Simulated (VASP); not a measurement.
# MgSe (R3m) in VASP: a series of runs

The runs below take MgSe through single point, with PBEsol.

Everything below comes from runs of VASP 6.6.1. Logs are shortened: lines on timing, memory, paths and dates and some standing lists are left out, and cuts for length are marked.

## (1) The cell of the first run

Symmetry: R3m, No. 160, trigonal system. Conventional cell: a = 4.240 Å, b = 4.240 Å, c = 10.222 Å, α = 90.00°, β = 90.00°, γ = 120.00°. Within 3.4 Å of Mg (site symmetry 3m) lie 4 Se at 2.58 to 2.59 Å. Se (site symmetry 3m) has 4 Mg at 2.58 to 2.59 Å within 3.4 Å.

## (2) Single point, PBEsol (strained cell)

The input, INCAR:

```
SYSTEM = MgSe
ALGO = Normal
EDIFF = 1E-6
ENCUT = 600
GGA = PS
GGA_COMPAT = .FALSE.
ISIF = 2
ISMEAR = 0
LASPH = .TRUE.
LCHARG = .FALSE.
LREAL = .FALSE.
LWAVE = .FALSE.
NBANDS = 11
NELM = 120
PREC = Accurate
SIGMA = 0.02
```

The input, KPOINTS:

```
k-points
0
G
  6 6 6
  0 0 0
```

The input, POSCAR:

```
MgSe
1.0
   -0.0316643339      2.9665522807      2.9665522807
    2.9665522807     -0.0316643339      2.9665522807
    2.9665522807      2.9665522807     -0.0316643339
Mg Se
1 1
Direct
   -0.0010289792     -0.0010289792     -0.0010289792
    0.2510289792      0.2510289792      0.2510289792
```

Potentials or basis: VASP PAW PBE potentials, release 64 (Mg, Se).

The run is started by

```sh
> cat potpaw_PBE.64/Mg/POTCAR potpaw_PBE.64/Se/POTCAR > POTCAR
> mpirun -np 1 vasp_std > vasp.out
```

OUTCAR:

```text
SYSTEM = MgSe
   EDIFF = 1E-6
   ENCUT = 600
   GGA = PS
   ISIF = 2
   ISMEAR = 0
   LASPH = .TRUE.
   LREAL = .FALSE.
   NELM = 120
   PREC = Accurate

 ion  position               nearest neighbor table
   1  0.999  0.999  0.999-   2 2.58   2 2.59   2 2.59   2 2.59
   2  0.251  0.251  0.251-   1 2.58   1 2.59   1 2.59   1 2.59

  LATTYP: Found a trigonal (rhomboedric) cell.
 ALAT       =     4.1954579605
 COS(alpha) =     0.4892983447

  Lattice vectors:

 A1 = (  -0.0316643339,   2.9665522807,   2.9665522807)
 A2 = (   2.9665522807,  -0.0316643339,   2.9665522807)
 A3 = (   2.9665522807,   2.9665522807,  -0.0316643339)

Analysis of symmetry for initial positions (statically):
=====================================================================
 Subroutine PRICEL returns:
 Original cell was already a primitive cell.

 Routine SETGRP: Setting up the symmetry group for a
 trigonal (rhombohedral) supercell.

 Subroutine GETGRP returns: Found  6 space group operations
 (whereof  6 operations were pure point group operations)
 out of a pool of 12 trial point group operations.

The static configuration has the point symmetry C_3v.

Analysis of symmetry for dynamics (positions and initial velocities):
=====================================================================
 Subroutine PRICEL returns:
 Original cell was already a primitive cell.

 Routine SETGRP: Setting up the symmetry group for a
 trigonal (rhombohedral) supercell.

 Subroutine GETGRP returns: Found  6 space group operations
 (whereof  6 operations were pure point group operations)
 out of a pool of 12 trial point group operations.

The dynamic configuration has the point symmetry C_3v.

 Subroutine INISYM returns: Found  6 space group operations
 (whereof  6 operations are pure point group operations),
 and found     1 'primitive' translations

----------------------------------------------------------------------------------------

                                     Primitive cell

  volume of cell :      53.0498

  direct lattice vectors                    reciprocal lattice vectors
    -0.031664334  2.966552281  2.966552281    -0.165871016  0.167660589  0.167660589
     2.966552281 -0.031664334  2.966552281     0.167660589 -0.165871016  0.167660589
     2.966552281  2.966552281 -0.031664334     0.167660589  0.167660589 -0.165871016

  length of vectors
     4.195457960  4.195457960  4.195457960     0.289367137  0.289367137  0.289367137

  position of ions in fractional coordinates (direct lattice)
     0.998971021  0.998971021  0.998971021
     0.251028979  0.251028979  0.251028979

  ion indices of the primitive-cell ions
   primitive index   ion index
                 1           1
                 2           2

----------------------------------------------------------------------------------------

 KPOINTS: k-points

Automatic generation of k-mesh.
 Grid dimensions read from file:
 generate k-points for:    6    6    6

 Generating k-lattice:

  Cartesian coordinates                     Fractional coordinates (reciprocal lattice)
    -0.027645169  0.027943431  0.027943431     0.166666667  0.000000000 -0.000000000
     0.027943431 -0.027645169  0.027943431     0.000000000  0.166666667 -0.000000000
     0.027943431  0.027943431 -0.027645169     0.000000000  0.000000000  0.166666667

  Length of vectors
     0.048227856  0.048227856  0.048227856

  Shift w.r.t. Gamma in fractional coordinates (k-lattice)
     0.000000000  0.000000000  0.000000000

 Subroutine IBZKPT returns following result:
 ===========================================

 Found     32 irreducible k-points:

 Following reciprocal coordinates:
            Coordinates               Weight
  0.000000  0.000000  0.000000      1.000000
  0.166667  0.000000  0.000000      6.000000
  0.333333  0.000000 -0.000000      6.000000
  0.500000  0.000000 -0.000000      3.000000
  0.166667  0.166667  0.000000      6.000000
  0.333333  0.166667 -0.000000     12.000000
[... 16 lines left out ...]
  0.500000  0.500000  0.166667      6.000000
 -0.333333  0.500000  0.166667     12.000000
 [... further k-points ...]
   k-points           NKPTS =     32   k-points in BZ     NKDIM =     32   number of bands    NBANDS=     11
   number of dos      NEDOS =    301   number of ions     NIONS =      2
   total plane-waves  NPLWV =  46656
   dimension x,y,z NGX =    36 NGY =   36 NGZ =   36
   dimension x,y,z NGXF=    72 NGYF=   72 NGZF=   72
   ions per type =               1   1
   NGX,Y,Z   is equivalent  to a cutoff of  14.27, 14.27, 14.27 a.u.
   NGXF,Y,Z  is equivalent  to a cutoff of  28.53, 28.53, 28.53 a.u.
 SYSTEM =  MgSe
   PREC   = accura    normal or accurate (medium, high low for compatibility)
   ISTART =      0    job   : 0-new  1-cont  2-samecut
   ICHARG =      2    charge: 1-file 2-atom 10-const
   ISPIN  =      1    spin polarized calculation?
   LNONCOLLINEAR =      F non collinear calculations
   LSORBIT =      F    spin-orbit coupling
   LASPH  =      T    aspherical Exc in radial PAW
   ENCUT  =  600.0 eV  44.10 Ry    6.64 a.u.   8.38  8.38  8.38*2*pi/ulx,y,z
   NELM   =    120;   NELMIN=  2; NELMDL= -5     # of ELM steps
   EDIFF  = 0.1E-05   stopping-criterion for ELM
   LREAL  =      F    real-space projection
   EDIFFG = 0.1E-04   stopping-criterion for IOM
   NSW    =      0    number of steps for IOM
   IBRION =     -1    ionic relax: 0-MD 1-quasi-New 2-CG
   NFREE  =      0    steps in history (QN), initial steepest desc. (CG)
   ISIF   =      2    stress and relaxation
   ISYM   =      2    0-nonsym 1-usesym 2-fastsym
   POTIM  = 0.5000    time-step for ionic-motion
   TEBEG  =    0.0;   TEEND  =   0.0 temperature during run
   PSTRESS=    0.0 pullay stress
   NELECT =       8.0000    total number of electrons
   NUPDOWN=      -1.0000    fix difference up-down
   EMIN   =  10.00;   EMAX   =-10.00  energy-range for DOS
   EFERMI =   0.00;   METHOD = LEGACY
   ISMEAR =     0;   SIGMA  =   0.02  broadening in eV -4-tet -1-fermi 0-gaus
   EFERMI_NEDOS =   21; number of points for ismear=-14 and -15
   IALGO  =     38    algorithm
   IMIX   =      4    mixing-type and parameters
     AMIX     =   0.40;   BMIX     =  1.00
     AMIX_MAG =   1.60;   BMIX_MAG =  1.00
  volume/ion in A,a.u.               =      26.52       179.00
  Fermi-wavevector in a.u.,A,eV,Ry     =   0.871385  1.646679 10.331068  0.759312
  Thomas-Fermi vector in A             =   1.990485
   LORBIT       =      0    0 simple, 1 ext, 2 COOP (PROOUT), +10 PAW based schemes
   GGA     = PS    functional components
   LHFCALC =     F    Hartree Fock is set to
   AEXX    =    0.0000 exact exchange contribution
   IVDW    =     0    specifies the selected vdW correction
   LEPSILON=     F    determine dielectric tensor
   LRPA    =     F    only Hartree local field effects (RPA)
 non-spin polarized calculation
 Gauss-broadening in eV      SIGMA  =   0.02
  energy-cutoff  :      600.00
  volume of cell :       53.05
 maximum number of plane-waves:      1795
 NGX is ok and might be reduce to    36
   NGX = 17   NGY = 17   NGZ = 17

 number of electron       8.0000000 magnetization

 Free energy of the ion-electron system (eV)
  ---------------------------------------------------
  ext. energy  EPLUGINS =         0.00000000
  ---------------------------------------------------
  free energy    TOTEN  =        -8.00221564 eV

  energy without entropy =       -8.00221564  energy(sigma->0) =       -8.00221564

 E-fermi :   0.7613     XC(G=0):  -8.3201

 val. band max:        0.5930149507   @ k =   0.0000   0.0000   0.0000
 cond. band min:       2.9903180786   @ k =   0.0000   0.0000   0.0000
 fundamental gap:      2.3973031279
 Fermi energy:         0.7613274138

 k-point     1 :       0.0000    0.0000    0.0000
  band No.  band energies     occupation
      1     -11.0652      2.00000
      2       0.4999      2.00000
      3       0.4999      2.00000
      4       0.5930      2.00000
      5       2.9903      0.00000
      6       7.4994      0.00000
      7       7.4994      0.00000
      8       7.6980      0.00000
      9      10.7552      0.00000
     10      10.7552      0.00000
     11      12.0062      0.00000

 k-point     2 :       0.1667    0.0000    0.0000
  band No.  band energies     occupation
      1     -10.9424      2.00000
      2      -0.6833      2.00000
      3       0.4051      2.00000
      4       0.4796      2.00000
      5       4.0942      0.00000
      6       7.3256      0.00000
      7       7.7592      0.00000
      8       7.9146      0.00000
      9      10.0123      0.00000
     10      10.0948      0.00000
     11      11.7212      0.00000

 k-point     3 :       0.3333    0.0000   -0.0000
  band No.  band energies     occupation
      1     -10.6726      2.00000
      2      -2.1189      2.00000
      3       0.2347      2.00000
      4       0.2937      2.00000
      5       4.6961      0.00000
      6       7.6014      0.00000
      7       7.6961      0.00000
      8       8.0398      0.00000
      9      10.7896      0.00000
     10      10.9766      0.00000
     11      11.1078      0.00000

 k-point     4 :       0.5000    0.0000   -0.0000
  band No.  band energies     occupation
      1     -10.5225      2.00000
      2      -2.6927      2.00000
      3       0.1574      2.00000
      4       0.2095      2.00000
      5       4.6516      0.00000
      6       7.3532      0.00000
      7       7.4484      0.00000
      8       8.5037      0.00000
      9      11.8846      0.00000
     10      13.1087      0.00000
     11      13.3016      0.00000

 k-point     5 :       0.1667    0.1667    0.0000
  band No.  band energies     occupation
      1     -10.8997      2.00000
      2      -0.6602      2.00000
      3       0.1641      2.00000
      4       0.2374      2.00000
      5       4.5054      0.00000
      6       6.6485      0.00000
      7       8.2695      0.00000
      8       8.3723      0.00000
      9       8.5869      0.00000
     10      11.1995      0.00000
     11      13.5697      0.00000
[... 211 lines left out ...]
 k-point    21 :      -0.3333    0.3333    0.1667
  band No.  band energies     occupation
      1     -10.3809      2.00000
      2      -2.1435      2.00000
      3      -1.2235      2.00000
      4      -0.4274      2.00000
      5       5.7426      0.00000
      6       6.6617      0.00000
      7       8.2209      0.00000
      8       9.0995      0.00000
      9      10.5390      0.00000
     10      12.4077      0.00000
     11      13.9012      0.00000

 k-point    22 :      -0.1667    0.3333    0.1667
  band No.  band energies     occupation
      1     -10.4873      2.00000
      2      -2.0442      2.00000
      3      -0.8729      2.00000
      4      -0.2096      2.00000
      5       5.6133      0.00000
      6       6.6999      0.00000
      7       7.2810      0.00000
      8       9.5877      0.00000
      9      10.3594      0.00000
     10      12.5747      0.00000
     11      14.0293      0.00000

 k-point    23 :       0.5000    0.5000    0.1667
  band No.  band energies     occupation
      1     -10.3791      2.00000
      2      -2.2131      2.00000
      3      -0.8938      2.00000
      4      -0.4637      2.00000
      5       4.4595      0.00000
      6       6.1612      0.00000
      7       9.0506      0.00000
      8       9.9899      0.00000
      9      11.3329      0.00000
     10      13.4333      0.00000
     11      14.3129      0.00000

 k-point    24 :      -0.3333    0.5000    0.1667
  band No.  band energies     occupation
      1     -10.3323      2.00000
      2      -2.1207      2.00000
      3      -1.1061      2.00000
      4      -0.8047      2.00000
      5       4.9640      0.00000
      6       6.5675      0.00000
      7       8.8327      0.00000
      8       9.2799      0.00000
      9      11.7985      0.00000
     10      13.3121      0.00000
     11      13.9206      0.00000

 [... further k-points ...]

------------------------ aborting loop because EDIFF is reached ----------------------------------------

  FORCE on cell =-STRESS in cart. coord.  units (eV):
  Direction    XX          YY          ZZ          XY          YZ          ZX
  --------------------------------------------------------------------------------------
  -------------------------------------------------------------------------------------
  Total       -0.2157378     -0.2157378     -0.2157378      0.0784942      0.0784942      0.0784942
  in kB       -6.5155765     -6.5155765     -6.5155765      2.3706328      2.3706328      2.3706328
  external PRESSURE =      -6.5155765 kB  Pullay stress =       0.0000000 kB

 VOLUME and BASIS-vectors are now :
 -----------------------------------------------------------------------------
  energy-cutoff  :      600.00
  volume of cell :       53.05
      direct lattice vectors                 reciprocal lattice vectors
    -0.031664334  2.966552281  2.966552281    -0.165871016  0.167660589  0.167660589
     2.966552281 -0.031664334  2.966552281     0.167660589 -0.165871016  0.167660589
     2.966552281  2.966552281 -0.031664334     0.167660589  0.167660589 -0.165871016

 POSITION                                       TOTAL-FORCE (eV/Angst)
 -----------------------------------------------------------------------------------
      5.89537      5.89537      5.89537        -0.000031     -0.000031     -0.000031
      1.48143      1.48143      1.48143         0.000031      0.000031      0.000031
 -----------------------------------------------------------------------------------
    total drift:                               -0.000037     -0.000037     -0.000037

  FREE ENERGIE OF THE ION-ELECTRON SYSTEM (eV)
  ---------------------------------------------------
  free  energy   TOTEN  =        -8.0022156442 eV

  energy  without entropy=       -8.0022156442  energy(sigma->0) =       -8.00221564
```

Wall time 30 s (1 thread of AMD EPYC 9R14 (Zen 4), shared host); peak memory 0.18 GiB.

What came out:

* Free energy: -8.0022 eV
* Pressure: -0.7 GPa
* Band gap on the k mesh: 2.40 eV

Levels at points of the mesh, in eV from the valence-band top:
| k point | band 1 | band 2 | band 3 | band 4 | band 5 | band 6 | band 7 | band 8 | band 9 |
| --- | --- | --- | --- | --- | --- | --- | --- | --- | --- |
| (0.00, 0.00, 0.00) | -11.66 | -0.09 | -0.09 | 0.00 | 2.40 | 6.91 | 6.91 | 7.11 | 10.16 |
| (0.50, 0.00, 0.00) | -11.12 | -3.29 | -0.44 | -0.38 | 4.06 | 6.76 | 6.86 | 7.91 | 11.29 |
| (0.50, 0.50, 0.00) | -10.93 | -3.00 | -1.22 | -1.12 | 3.23 | 4.74 | 10.42 | 11.02 | 11.07 |
| (0.50, 0.50, 0.50) | -11.09 | -3.25 | -0.48 | -0.48 | 3.97 | 6.69 | 6.69 | 7.90 | 11.33 |

Caveat: the cell differs from its parent crystal (strained cell); the PAW data sets were made with another functional, which shifts forces and pressure a little.

## (3) Single point, PBEsol (strained cell)

The input, INCAR:

```
SYSTEM = MgSe
PREC = Accurate
ENCUT = 600
EDIFF = 1E-6
ISMEAR = 0
SIGMA = 0.02
LREAL = .FALSE.
LASPH = .TRUE.
NELM = 120
ALGO = Normal
ISIF = 2
LWAVE = .FALSE.
LCHARG = .TRUE.
GGA = PS
LELF = .TRUE.
LVHAR = .TRUE.
NBANDS = 11
GGA_COMPAT = .FALSE.
```

The input, KPOINTS:

```
Automatic mesh
0
G
  6 6 6
  0 0 0
```

The input, POSCAR:

```
MgSe
1.0
   -0.0340070835      2.9642095311      2.9642095311
    2.9642095311     -0.0340070835      2.9642095311
    2.9642095311      2.9642095311     -0.0340070835
Mg Se
1 1
Direct
   -0.0010892125     -0.0010892125     -0.0010892125
    0.2510892125      0.2510892125      0.2510892125
```

Potentials or basis: VASP PAW PBE potentials, release 64 (Mg, Se).

The run is started by

```sh
> cat potpaw_PBE.64/Mg/POTCAR potpaw_PBE.64/Se/POTCAR > POTCAR
> mpirun -np 1 vasp_std > vasp.out
```

It took 32 s on 1 thread of AMD EPYC 9R14 (Zen 4), shared host; peak memory 0.18 GiB.

It converged, with:

```yaml
Free_energy: -8.0023 eV
Pressure: -0.6 GPa
Band_gap_on_the_k_mesh: 2.40 eV
```

Forces in eV/Å, atoms in the order of the input:
```
Mg  -0.001 -0.001 -0.001
Se   0.001  0.001  0.001
```

Stress tensor (GPa, compression positive):
```
-0.60  0.26  0.26
 0.26 -0.60  0.26
 0.26  0.26 -0.60
```

Levels at points of the mesh, in eV from the valence-band top:
```csv
k point,band 1,band 2,band 3,band 4,band 5,band 6,band 7,band 8,band 9
"(0.00, 0.00, 0.00)",-11.67,-0.10,-0.10,0.00,2.40,6.90,6.90,7.11,10.16
"(0.50, 0.00, 0.00)",-11.12,-3.29,-0.44,-0.39,4.06,6.76,6.86,7.91,11.29
"(0.50, 0.50, 0.00)",-10.94,-3.01,-1.22,-1.13,3.23,4.74,10.43,11.03,11.08
"(0.50, 0.50, 0.50)",-11.09,-3.25,-0.49,-0.49,3.96,6.69,6.69,7.90,11.34
```

Caveat: the cell differs from its parent crystal (strained cell); the PAW data sets were made with another functional, which shifts forces and pressure a little.

(Part 1 of 2 ends here.)
